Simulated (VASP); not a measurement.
# Tl4Rh (C2/m) in VASP: single point with PBEsol

Aim: the single point of Tl4Rh with PBEsol.

Program: VASP 6.6.1. These are calculated values, not measurements. Logs are shortened: lines on timing, memory, paths and dates and some standing lists are left out, and cuts for length are marked.

**1. The cell of the first run**

Symmetry: C2/m, No. 12, monoclinic system. Conventional cell: a = 11.604 Å, b = 5.004 Å, c = 9.710 Å, α = 90.00°, β = 116.00°, γ = 90.00°. Within 3.9 Å of Tl (site symmetry m) lie 5 Tl at 2.79 to 3.02 Å and 5 Rh at 3.40 to 3.83 Å. Tl (site symmetry m) has 10 Tl at 2.86 to 3.72 Å and 3 Rh at 3.36 to 3.41 Å within 3.8 Å. Tl (site symmetry m) has 7 Tl at 2.86 to 3.58 Å and 4 Rh at 3.43 to 3.56 Å within 3.8 Å. Tl (site symmetry m) has 9 Tl at 2.89 to 3.72 Å and 4 Rh at 3.68 to 3.87 Å within 3.9 Å. Rh (site symmetry m) has 16 Tl at 3.36 to 3.87 Å and 1 Rh at 4.42 Å within 4.5 Å.

**2. Single point, PBEsol**

The input, INCAR:

```
SYSTEM = Tl4Rh
ALGO = Normal ; EDIFF = 1E-6
ENCUT = 520 ; GGA = PS
ISIF = 2 ; ISMEAR = -1
LASPH = .True. ; LCHARG = .False.
LREAL = .False. ; LWAVE = .False.
NBANDS = 78 ; NELM = 60
PREC = Accurate ; SIGMA = 0.1
```

The input, KPOINTS:

```
k-points
0
Gamma
  5 5 5
  0 0 0
```

The input, POSCAR:

```
Tl4Rh
1.0
    0.0000000000      5.0042910000      0.0000000000
    5.8020230000     -2.5021460000      0.0000000000
   -1.5453260000      2.5021460000     -8.7275180000
Tl Rh
8 2
Direct
    0.4045100000      0.2581400000      0.4491200000
    0.5954900000      0.7418600000      0.5508800000
    0.1514700000      0.2613700000      0.9584300000
    0.8485300000      0.7386300000      0.0415700000
    0.1251300000      0.9291100000      0.6788500000
    0.8748700000      0.0708900000      0.3211500000
    0.5516900000      0.2184700000      0.1150900000
    0.4483100000      0.7815300000      0.8849100000
    0.1816100000      0.6505100000      0.2872900000
    0.8183900000      0.3494900000      0.7127100000
```

Potentials or basis: VASP PAW PBE potentials, release 64 (Tl_d, Rh_pv).

Launch:

```bash
$ cat potpaw_PBE.64/Tl_d/POTCAR potpaw_PBE.64/Rh_pv/POTCAR > POTCAR
$ mpirun -np 1 vasp_std > vasp.out
```

OUTCAR:

```text
SYSTEM = Tl4Rh
   EDIFF = 1E-6
   ENCUT = 520
   GGA = PS
   ISIF = 2
   ISMEAR = -1
   LASPH = .True.
   LREAL = .False.
   NELM = 60
   PREC = Accurate

 ion  position               nearest neighbor table
   1  0.405  0.258  0.449-   2 2.79   6 2.88   6 2.88   7 2.93   5 3.02  10 3.40  10 3.40   9 3.57
                             2 4.12   2 4.12
   2  0.595  0.742  0.551-   1 2.79   5 2.88   5 2.88   8 2.93   6 3.02   9 3.40   9 3.40  10 3.57
                             1 4.12   1 4.12
   3  0.151  0.261  0.958-   5 2.86   7 2.89   7 2.89   8 3.20   4 3.24   9 3.36  10 3.41  10 3.41
                             6 3.58   4 3.71   4 3.71   8 3.72   8 3.72
   4  0.849  0.739  0.042-   6 2.86   8 2.89   8 2.89   7 3.20   3 3.24  10 3.36   9 3.41   9 3.41
                             5 3.58   3 3.71   3 3.71   7 3.72   7 3.72
   5  0.125  0.929  0.679-   3 2.86   2 2.88   2 2.88   1 3.02   8 3.30   8 3.30  10 3.43  10 3.47
                            10 3.47   9 3.56   4 3.58
   6  0.875  0.071  0.321-   4 2.86   1 2.88   1 2.88   2 3.02   7 3.30   7 3.30   9 3.43   9 3.47
                             9 3.47  10 3.56   3 3.58
   7  0.552  0.218  0.115-   3 2.89   3 2.89   1 2.93   8 2.96   4 3.20   6 3.30   6 3.30   9 3.68
                             9 3.68   4 3.72   4 3.72
   8  0.448  0.782  0.885-   4 2.89   4 2.89   2 2.93   7 2.96   3 3.20   5 3.30   5 3.30  10 3.68
                            10 3.68   3 3.72   3 3.72
   9  0.182  0.651  0.287-   3 3.36   2 3.40   2 3.40   4 3.41   4 3.41   6 3.43   6 3.47   6 3.47
                             5 3.56   1 3.57   7 3.68   7 3.68
  10  0.818  0.349  0.713-   4 3.36   1 3.40   1 3.40   3 3.41   3 3.41   5 3.43   5 3.47   5 3.47
                             6 3.56   2 3.57   8 3.68   8 3.68

  LATTYP: Found a base centered monoclinic cell.
 ALAT       =    11.6040460000
 B/A-ratio  =     0.4312539781
 C/A-ratio  =     0.8367990236
 COS(beta)  =    -0.4383713177

  Lattice vectors:

 A1 = (  -5.8020230000,  -2.5021450000,   0.0000000000)
 A2 = (  -5.8020230000,   2.5021460000,   0.0000000000)
 A3 = (   4.2566970000,   0.0000000000,  -8.7275180000)

Analysis of symmetry for initial positions (statically):
=====================================================================
 Subroutine PRICEL returns:
 Original cell was already a primitive cell.

 Routine SETGRP: Setting up the symmetry group for a
 base centered monoclinic supercell.

 Subroutine GETGRP returns: Found  4 space group operations
 (whereof  4 operations were pure point group operations)
 out of a pool of  4 trial point group operations.

The static configuration has the point symmetry C_2h.

Analysis of symmetry for dynamics (positions and initial velocities):
=====================================================================
[... 140 lines left out ...]
   EFERMI =   0.00;   METHOD = LEGACY
   ISMEAR =    -1;   SIGMA  =   0.10  broadening in eV -4-tet -1-fermi 0-gaus
   EFERMI_NEDOS =   21; number of points for ismear=-14 and -15
   IALGO  =     38    algorithm
   IMIX   =      4    mixing-type and parameters
     AMIX     =   0.40;   BMIX     =  1.00
     AMIX_MAG =   1.60;   BMIX_MAG =  1.00
  volume/ion in A,a.u.               =      25.34       171.01
  Fermi-wavevector in a.u.,A,eV,Ry     =   1.323850  2.501714 23.845290  1.752579
  Thomas-Fermi vector in A             =   2.453428
   LORBIT       =      0    0 simple, 1 ext, 2 COOP (PROOUT), +10 PAW based schemes
   GGA     = PS    functional components
   LHFCALC =     F    Hartree Fock is set to
   AEXX    =    0.0000 exact exchange contribution
   IVDW    =     0    specifies the selected vdW correction
   LEPSILON=     F    determine dielectric tensor
   LRPA    =     F    only Hartree local field effects (RPA)
 non-spin polarized calculation
  energy-cutoff  :      520.00
  volume of cell :      253.40
 maximum number of plane-waves:      6850
 NGX is ok and might be reduce to    40

 number of electron     134.0000021 magnetization

 Free energy of the ion-electron system (eV)
  ---------------------------------------------------
  ext. energy  EPLUGINS =         0.00000000
  ---------------------------------------------------
  free energy    TOTEN  =       -30.64664144 eV

  energy without entropy =      -30.42119682  energy(sigma->0) =      -30.53391913

 E-fermi :   6.8635     XC(G=0): -10.8500

 val. band max:        6.8445419348   @ k =  -0.2000  -0.0000   0.2000
 cond. band min:       6.8742788366   @ k =   0.2000   0.4000  -0.0000
 fundamental gap:      0.0297369018
 Fermi energy:         6.8634837474

 k-point     1 :       0.0000    0.0000    0.0000
  band No.  band energies     occupation
      1     -37.9750      2.00000
      2     -37.9750      2.00000
      3     -37.9364      2.00000
      4     -37.9363      2.00000
      5     -37.9310      2.00000
      6     -37.9307      2.00000
[... 1933 lines left out ...]
     77      10.6542      0.00000
     78      10.9264      0.00000

 [... further k-points ...]

------------------------ aborting loop because EDIFF is reached ----------------------------------------

  FORCE on cell =-STRESS in cart. coord.  units (eV):
  Direction    XX          YY          ZZ          XY          YZ          ZX
  --------------------------------------------------------------------------------------
  -------------------------------------------------------------------------------------
  Total       -1.2507605      4.2900551      3.2486174      0.0000001     -0.0000001     -0.2793453
  in kB       -7.9080970     27.1244348     20.5398089      0.0000008     -0.0000007     -1.7661972
  external PRESSURE =      13.2520489 kB  Pullay stress =       0.0000000 kB

 VOLUME and BASIS-vectors are now :
 -----------------------------------------------------------------------------
  energy-cutoff  :      520.00
  volume of cell :      253.40
      direct lattice vectors                 reciprocal lattice vectors
     0.000000000  5.004291000  0.000000000     0.086176856  0.199828507  0.042031281
     5.802023000 -2.502146000  0.000000000     0.172353677  0.000000000 -0.030517567
    -1.545326000  2.502146000 -8.727518000     0.000000000  0.000000000 -0.114580113

 POSITION                                       TOTAL-FORCE (eV/Angst)
 -----------------------------------------------------------------------------------
      0.80370      2.50215     -3.91970        -0.246537      0.000000     -1.075740
      3.45300      2.50215     -4.80782         0.246537     -0.000000      1.075740
      0.03539      2.50215     -8.36472         1.322695     -0.000000      0.244475
      4.22131      2.50215     -0.36280        -1.322695      0.000000     -0.244475
      4.34167     -0.00000     -5.92468        -0.120260     -0.000000      0.304284
     -0.08498      5.00429     -2.80284         0.120260      0.000000     -0.304284
      1.08972      2.50215     -1.00445         0.566871     -0.000000     -0.378063
      3.16698      2.50215     -7.72307        -0.566871      0.000000      0.378063
      3.33032     -0.00000     -2.50733         0.069087     -0.000000      0.138025
      0.92638      5.00429     -6.22019        -0.069087      0.000000     -0.138025
 -----------------------------------------------------------------------------------
    total drift:                               -0.000000      0.000000      0.000000

  FREE ENERGIE OF THE ION-ELECTRON SYSTEM (eV)
  ---------------------------------------------------
  free  energy   TOTEN  =       -30.6466414421 eV

  energy  without entropy=      -30.4211968190  energy(sigma->0) =      -30.53391913
```

Run time: 14 min. Hardware: 1 thread of Intel Xeon (Emerald Rapids), shared host; peak memory 0.72 GiB.

Results:

```yaml
Free_energy: -30.6466 eV
Pressure: 1.3 GPa
Largest_force: 1.345 eV/Å
Band_gap_on_the_k_mesh: zero (bands 67 and 68 overlap by 0.46 eV)
```

Forces on the atoms (eV/Å):
```
Tl  -0.247  0.000 -1.076
Tl   0.247  0.000  1.076
Tl   1.323  0.000  0.244
Tl  -1.323  0.000 -0.244
Tl  -0.120  0.000  0.304
Tl   0.120  0.000 -0.304
Tl   0.567  0.000 -0.378
Tl  -0.567  0.000  0.378
Rh   0.069  0.000  0.138
Rh  -0.069  0.000 -0.138
```

Levels at points of the mesh, in eV from the Fermi level:
| k point | band 63 | band 64 | band 65 | band 66 | band 67 | band 68 | band 69 | band 70 | band 71 | band 72 |
| --- | --- | --- | --- | --- | --- | --- | --- | --- | --- | --- |
| (0.00, 0.00, 0.00) | -0.71 | -0.67 | -0.48 | -0.13 | 0.16 | 0.24 | 0.51 | 0.84 | 1.30 | 1.43 |

Caveat: the PAW data sets were made with another functional, which shifts forces and pressure a little; spin-orbit coupling is left out, which moves the levels of the heavy elements.

The gap in the log of VASP goes by the Fermi energy; the results here count the filled bands.